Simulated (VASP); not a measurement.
# Be2CdO3 (R-3m) in VASP: a series of runs

Runs on Be2CdO3. Level: PBE. Tasks: single point.

All numbers are computed with VASP 6.6.1; they aren't measurements. Logs are shortened: lines on timing, memory, paths and dates and some standing lists are left out, and cuts for length are marked.

**1. The cell of the first run**

Symmetry: R-3m, No. 166, trigonal system. The conventional cell has a = 4.799 Å, b = 4.799 Å, c = 11.038 Å, α = 90.00°, β = 90.00°, γ = 120.00°. Within 3.5 Å of Be (site symmetry 3m) lie 9 O at 2.68 to 2.77 Å and 4 Be at 2.78 to 2.91 Å and 3 Cd at 2.81 Å. Cd (site symmetry -3m) has 6 O at 2.30 Å and 6 Be at 2.81 Å within 3.0 Å. O (site symmetry 2/m) has 2 Cd at 2.30 Å and 4 O at 2.40 Å and 6 Be at 2.68 to 2.77 Å within 3.0 Å.

The cell was generated, and may not be a known phase.

**2. Single point, PBE**

Input file INCAR:

```
SYSTEM = Be2CdO3
ALGO = Normal
EDIFF = 1E-6
ENCUT = 600
GGA = PE
GGA_COMPAT = .FALSE.
ISIF = 2
ISMEAR = 0
LASPH = .TRUE.
LCHARG = .TRUE.
LELF = .TRUE.
LREAL = .FALSE.
LVHAR = .TRUE.
LWAVE = .FALSE.
NBANDS = 26
NELM = 120
PREC = Accurate
SIGMA = 0.1
```

Input file KPOINTS:

```
k-points
0
G
  6 6 6
  0 0 0
```

Input file POSCAR:

```
Be2CdO3
1.0
    2.3996993000      1.3854670400      3.6792992000
   -2.3996993000      1.3854670400      3.6792992000
    0.0000000000     -2.7709340800      3.6792992000
Be Cd O
2 1 3
Direct
    0.6258709400      0.6258709400      0.6258709400
    0.3741290600      0.3741290600      0.3741290600
    0.0000000000      0.0000000000      0.0000000000
    0.0000000000      0.5000000000      0.0000000000
    0.5000000000      0.0000000000      0.0000000000
    0.0000000000      0.0000000000      0.5000000000
```

Potentials or basis: VASP PAW PBE potentials, release 64 (Be, Cd, O).

Launch:

```
cat potpaw_PBE.64/Be/POTCAR potpaw_PBE.64/Cd/POTCAR potpaw_PBE.64/O/POTCAR > POTCAR
mpirun -np 1 vasp_std > vasp.out
```

OUTCAR:

```text
SYSTEM = Be2CdO3
   EDIFF = 1E-6
   ENCUT = 600
   GGA = PE
   ISIF = 2
   ISMEAR = 0
   LASPH = .TRUE.
   LREAL = .FALSE.
   NELM = 120
   PREC = Accurate

 ion  position               nearest neighbor table
   1  0.626  0.626  0.626-   3 2.81   3 2.81   3 2.81
   2  0.374  0.374  0.374-   3 2.81   3 2.81   3 2.81
   3  0.000  0.000  0.000-   4 2.30   5 2.30   4 2.30   5 2.30   6 2.30   6 2.30   2 2.81   1 2.81
                             2 2.81   1 2.81   2 2.81   1 2.81
   4  0.000  0.500  0.000-   3 2.30   3 2.30
   5  0.500  0.000  0.000-   3 2.30   3 2.30
   6  0.000  0.000  0.500-   3 2.30   3 2.30

  LATTYP: Found a trigonal (rhomboedric) cell.
 ALAT       =     4.6060089317
 COS(alpha) =     0.4571321836

  Lattice vectors:

 A1 = (   2.3996993000,   1.3854670400,   3.6792992000)
 A2 = (  -2.3996993000,   1.3854670400,   3.6792992000)
 A3 = (   0.0000000000,  -2.7709340800,   3.6792992000)

Analysis of symmetry for initial positions (statically):
=====================================================================
 Subroutine PRICEL returns:
 Original cell was already a primitive cell.

 Routine SETGRP: Setting up the symmetry group for a
 trigonal (rhombohedral) supercell.

 Subroutine GETGRP returns: Found 12 space group operations
 (whereof 12 operations were pure point group operations)
 out of a pool of 12 trial point group operations.

The static configuration has the point symmetry D_3d.

Analysis of symmetry for dynamics (positions and initial velocities):
=====================================================================
 Subroutine PRICEL returns:
 Original cell was already a primitive cell.

 Routine SETGRP: Setting up the symmetry group for a
 trigonal (rhombohedral) supercell.

 Subroutine GETGRP returns: Found 12 space group operations
 (whereof 12 operations were pure point group operations)
 out of a pool of 12 trial point group operations.

The dynamic configuration has the point symmetry D_3d.

 Subroutine INISYM returns: Found 12 space group operations
 (whereof 12 operations are pure point group operations),
 and found     1 'primitive' translations

----------------------------------------------------------------------------------------

                                     Primitive cell

  volume of cell :      73.3955

  direct lattice vectors                    reciprocal lattice vectors
     2.399699300  1.385467040  3.679299200     0.208359439  0.120296378  0.090596963
    -2.399699300  1.385467040  3.679299200    -0.208359439  0.120296378  0.090596963
     0.000000000 -2.770934080  3.679299200     0.000000000 -0.240592756  0.090596963

  length of vectors
     4.606008929  4.606008929  4.606008932     0.257084974  0.257084974  0.257084974

  position of ions in fractional coordinates (direct lattice)
     0.625870940  0.625870940  0.625870940
     0.374129060  0.374129060  0.374129060
     0.000000000  0.000000000  0.000000000
     0.000000000  0.500000000  0.000000000
     0.500000000  0.000000000  0.000000000
     0.000000000  0.000000000  0.500000000

  ion indices of the primitive-cell ions
   primitive index   ion index
                 1           1
                 2           2
                 3           3
                 4           4
                 5           5
                 6           6

----------------------------------------------------------------------------------------

 KPOINTS: k-points

Automatic generation of k-mesh.
 Grid dimensions read from file:
 generate k-points for:    6    6    6

 Generating k-lattice:

  Cartesian coordinates                     Fractional coordinates (reciprocal lattice)
     0.034726573  0.020049396  0.015099494     0.166666667  0.000000000  0.000000000
    -0.034726573  0.020049396  0.015099494     0.000000000  0.166666667  0.000000000
     0.000000000 -0.040098793  0.015099494     0.000000000  0.000000000  0.166666667

  Length of vectors
     0.042847496  0.042847496  0.042847496

  Shift w.r.t. Gamma in fractional coordinates (k-lattice)
     0.000000000  0.000000000  0.000000000

 Subroutine IBZKPT returns following result:
 ===========================================

 Found     32 irreducible k-points:

 Following reciprocal coordinates:
            Coordinates               Weight
  0.000000  0.000000  0.000000      1.000000
  0.166667  0.000000 -0.000000      6.000000
  0.333333  0.000000 -0.000000      6.000000
  0.500000  0.000000 -0.000000      3.000000
  0.166667  0.166667 -0.000000      6.000000
  0.333333  0.166667  0.000000     12.000000
[... 16 lines left out ...]
  0.500000  0.500000  0.166667      6.000000
 -0.333333  0.500000  0.166667     12.000000
 [... further k-points ...]
   k-points           NKPTS =     32   k-points in BZ     NKDIM =     32   number of bands    NBANDS=     26
   number of dos      NEDOS =    301   number of ions     NIONS =      6
   total plane-waves  NPLWV =  64000
   dimension x,y,z NGX =    40 NGY =   40 NGZ =   40
   dimension x,y,z NGXF=    80 NGYF=   80 NGZF=   80
   ions per type =               2   1   3
   NGX,Y,Z   is equivalent  to a cutoff of  14.44, 14.44, 14.44 a.u.
   NGXF,Y,Z  is equivalent  to a cutoff of  28.87, 28.87, 28.87 a.u.
 SYSTEM =  Be2CdO3
   PREC   = accura    normal or accurate (medium, high low for compatibility)
   ISTART =      0    job   : 0-new  1-cont  2-samecut
   ICHARG =      2    charge: 1-file 2-atom 10-const
   ISPIN  =      1    spin polarized calculation?
   LNONCOLLINEAR =      F non collinear calculations
   LSORBIT =      F    spin-orbit coupling
   LASPH  =      T    aspherical Exc in radial PAW
   ENCUT  =  600.0 eV  44.10 Ry    6.64 a.u.   9.20  9.20  9.20*2*pi/ulx,y,z
   NELM   =    120;   NELMIN=  2; NELMDL= -5     # of ELM steps
   EDIFF  = 0.1E-05   stopping-criterion for ELM
   LREAL  =      F    real-space projection
   EDIFFG = 0.1E-04   stopping-criterion for IOM
   NSW    =      0    number of steps for IOM
   IBRION =     -1    ionic relax: 0-MD 1-quasi-New 2-CG
   NFREE  =      0    steps in history (QN), initial steepest desc. (CG)
   ISIF   =      2    stress and relaxation
   ISYM   =      2    0-nonsym 1-usesym 2-fastsym
   POTIM  = 0.5000    time-step for ionic-motion
   TEBEG  =    0.0;   TEEND  =   0.0 temperature during run
   PSTRESS=    0.0 pullay stress
   NELECT =      34.0000    total number of electrons
   NUPDOWN=      -1.0000    fix difference up-down
   EMIN   =  10.00;   EMAX   =-10.00  energy-range for DOS
   EFERMI =   0.00;   METHOD = LEGACY
   ISMEAR =     0;   SIGMA  =   0.10  broadening in eV -4-tet -1-fermi 0-gaus
   EFERMI_NEDOS =   21; number of points for ismear=-14 and -15
   IALGO  =     38    algorithm
   IMIX   =      4    mixing-type and parameters
     AMIX     =   0.40;   BMIX     =  1.00
     AMIX_MAG =   1.60;   BMIX_MAG =  1.00
  volume/ion in A,a.u.               =      12.23        82.55
  Fermi-wavevector in a.u.,A,eV,Ry     =   1.266712  2.393739 21.831367  1.604560
  Thomas-Fermi vector in A             =   2.399899
   LORBIT       =      0    0 simple, 1 ext, 2 COOP (PROOUT), +10 PAW based schemes
   GGA     = PE    functional components
   LHFCALC =     F    Hartree Fock is set to
   AEXX    =    0.0000 exact exchange contribution
   IVDW    =     0    specifies the selected vdW correction
   LEPSILON=     F    determine dielectric tensor
   LRPA    =     F    only Hartree local field effects (RPA)
 non-spin polarized calculation
 Gauss-broadening in eV      SIGMA  =   0.10
  energy-cutoff  :      600.00
  volume of cell :       73.40
 maximum number of plane-waves:      2474
 NGX is ok and might be reduce to    40

 number of electron      33.9999996 magnetization

 Free energy of the ion-electron system (eV)
  ---------------------------------------------------
  ext. energy  EPLUGINS =         0.00000000
  ---------------------------------------------------
  free energy    TOTEN  =       -18.38177339 eV

  energy without entropy =      -18.34967879  energy(sigma->0) =      -18.36572609

 E-fermi :   2.9591     XC(G=0): -10.3666

 val. band max:        2.9471723006   @ k =   0.5000   0.1667   0.1667
 cond. band min:       2.9641809428   @ k =   0.5000   0.0000  -0.0000
 fundamental gap:      0.0170086422
 Fermi energy:         2.9591447594

 k-point     1 :       0.0000    0.0000    0.0000
  band No.  band energies     occupation
      1     -15.7382      2.00000
      2     -13.7754      2.00000
      3     -13.7754      2.00000
      4      -5.3760      2.00000
      5      -5.3760      2.00000
      6      -5.1895      2.00000
[... 18 lines left out ...]
     25       7.5541      0.00000
     26       9.9822      0.00000

 k-point     2 :       0.1667    0.0000   -0.0000
  band No.  band energies     occupation
      1     -15.6314      2.00000
      2     -13.8920      2.00000
      3     -13.7811      2.00000
      4      -5.3826      2.00000
      5      -5.3726      2.00000
      6      -5.1831      2.00000
[... 18 lines left out ...]
     25       8.6478      0.00000
     26       9.8839      0.00000

 k-point     3 :       0.3333    0.0000   -0.0000
  band No.  band energies     occupation
      1     -15.3558      2.00000
      2     -14.1874      2.00000
      3     -13.7925      2.00000
      4      -5.4550      2.00000
      5      -5.3608      2.00000
      6      -5.2953      2.00000
[... 572 lines left out ...]
 k-point    23 :       0.5000    0.5000    0.1667
  band No.  band energies     occupation
      1     -15.1792      2.00000
      2     -14.2222      2.00000
      3     -13.6933      2.00000
      4      -5.6274      2.00000
      5      -5.6238      2.00000
      6      -5.5610      2.00000
[... 18 lines left out ...]
     25       9.5064      0.00000
     26      11.1554      0.00000

 k-point    24 :      -0.3333    0.5000    0.1667
  band No.  band energies     occupation
      1     -14.9678      2.00000
      2     -14.4921      2.00000
      3     -13.7323      2.00000
      4      -5.5907      2.00000
      5      -5.5688      2.00000
      6      -5.4152      2.00000
[... 18 lines left out ...]
     25       9.5365      0.00000
     26      10.2964      0.00000

 [... further k-points ...]

------------------------ aborting loop because EDIFF is reached ----------------------------------------

  FORCE on cell =-STRESS in cart. coord.  units (eV):
  Direction    XX          YY          ZZ          XY          YZ          ZX
  --------------------------------------------------------------------------------------
  -------------------------------------------------------------------------------------
  Total        1.1614023      1.1614023    -10.4864501      0.0000000     -0.0000000      0.0000000
  in kB       25.3526814     25.3526816   -228.9125992      0.0000000     -0.0000000      0.0000000
  external PRESSURE =     -59.4024121 kB  Pullay stress =       0.0000000 kB

 VOLUME and BASIS-vectors are now :
 -----------------------------------------------------------------------------
  energy-cutoff  :      600.00
  volume of cell :       73.40
      direct lattice vectors                 reciprocal lattice vectors
     2.399699300  1.385467040  3.679299200     0.208359439  0.120296378  0.090596963
    -2.399699300  1.385467040  3.679299200    -0.208359439  0.120296378  0.090596963
     0.000000000 -2.770934080  3.679299200     0.000000000 -0.240592756  0.090596963

 POSITION                                       TOTAL-FORCE (eV/Angst)
 -----------------------------------------------------------------------------------
      0.00000      0.00000      6.90830        -0.000000     -0.000000      0.121104
      0.00000      0.00000      4.12960        -0.000000     -0.000000     -0.121104
      0.00000      0.00000      0.00000        -0.000000     -0.000000     -0.000000
     -1.19985      0.69273      1.83965         0.000000     -0.000000     -0.000000
      1.19985      0.69273      1.83965        -0.000000      0.000000      0.000000
      0.00000     -1.38547      1.83965         0.000000      0.000000      0.000000
 -----------------------------------------------------------------------------------
    total drift:                                0.000000      0.000000     -0.000000

  FREE ENERGIE OF THE ION-ELECTRON SYSTEM (eV)
  ---------------------------------------------------
  free  energy   TOTEN  =       -18.3817733927 eV

  energy  without entropy=      -18.3496787944  energy(sigma->0) =      -18.36572609
```

Run time: 2.5 min. Hardware: 1 thread of Intel Xeon 8259CL, shared host; peak memory 0.25 GiB.

Results:

```
Free energy            : -18.3818 eV
Pressure               : -5.9 GPa
Largest force          : 0.121 eV/Å
Band gap on the k mesh : zero (bands 17 and 18 overlap by 0.50 eV)
```

Forces in eV/Å, atoms in the order of the input:
```
Be   0.000  0.000  0.121
Be   0.000  0.000 -0.121
Cd   0.000  0.000  0.000
O    0.000  0.000  0.000
O    0.000  0.000  0.000
O    0.000  0.000  0.000
```

Stress tensor (GPa, compression positive):
```
  2.54   0.00   0.00
  0.00   2.54   0.00
  0.00   0.00 -22.89
```

Caveat: the stress differs along the axes, from -23 to 3 GPa; semilocal functionals underestimate gaps, and a narrow one can read as zero.

**3. Single point, PBE**

This run uses another cell than the first one, of 15.12 Å³/atom.

Input file INCAR:

```
ALGO = Normal ; EDIFF = 1E-6
ENCUT = 600 ; GGA = PE
GGA_COMPAT = F ; ISIF = 2
ISMEAR = -4 ; LASPH = T
LCHARG = F ; LREAL = F
LWAVE = F ; NBANDS = 26
NELM = 120 ; PREC = Accurate
SIGMA = 0.1
```

Input file KPOINTS:

```
k-points
0
Gamma
  12 12 12
```

Input file POSCAR:

```
Be2CdO3
1.0
    2.6184362762      1.5117548889      3.8196795144
   -2.6184362762      1.5117548889      3.8196795144
    0.0000000000     -3.0235097778      3.8196795144
Be Cd O
2 1 3
Direct
    0.8026006204      0.8026006204      0.8026006204
    0.1973993796      0.1973993796      0.1973993796
    0.0000000000      0.0000000000      0.0000000000
    0.0000000000      0.5000000000      0.0000000000
    0.5000000000      0.0000000000      0.0000000000
    0.0000000000      0.0000000000      0.5000000000
```

Potentials or basis: VASP PAW PBE potentials, release 64 (Be, Cd, O).

Launch:

```
cat potpaw_PBE.64/Be/POTCAR potpaw_PBE.64/Cd/POTCAR potpaw_PBE.64/O/POTCAR > POTCAR
mpirun -np 1 vasp_std > vasp.out
```

It took 16 min on 1 thread of Intel Xeon 8259CL, shared host; peak memory 0.59 GiB.

The run converged. Its results:

```yaml
Free_energy: -32.6315 eV
Pressure: 0.2 GPa
Largest_force: 0.044 eV/Å
Band_gap_on_the_k_mesh: zero (bands 17 and 18 overlap by 0.07 eV)
```

Forces in eV/Å, atoms in the order of the input:
```
Be   0.000  0.000 -0.044
Be   0.000  0.000  0.044
Cd   0.000  0.000  0.000
O    0.000  0.000  0.000
O    0.000  0.000  0.000
O    0.000  0.000  0.000
```

Stress tensor (GPa, compression positive):
```
0.08 0.00 0.00
0.00 0.08 0.00
0.00 0.00 0.41
```

Levels at points of the mesh, in eV from the Fermi level:
```tsv
k point	band 13	band 14	band 15	band 16	band 17	band 18	band 19	band 20	band 21	band 22
(0.00, 0.00, 0.00)	-2.71	-2.71	-1.24	-1.24	-0.28	0.00	3.68	8.07	8.44	8.44
(0.50, 0.00, 0.00)	-3.29	-2.67	-2.42	-1.61	-0.53	2.20	3.94	5.13	7.27	8.56
(0.50, 0.50, 0.00)	-3.46	-2.16	-1.82	-1.23	-0.47	3.77	4.00	5.97	6.29	7.02
(0.50, 0.50, 0.50)	-1.56	-1.56	-1.01	-1.01	0.03	4.24	4.74	6.25	6.25	7.01
```

Caveat: semilocal functionals underestimate gaps, and a narrow one can read as zero; tetrahedron occupations give inexact forces and stress in metals.

[end of part 1 of 2]

The gap in the log of VASP goes by the Fermi energy; the results here count the filled bands.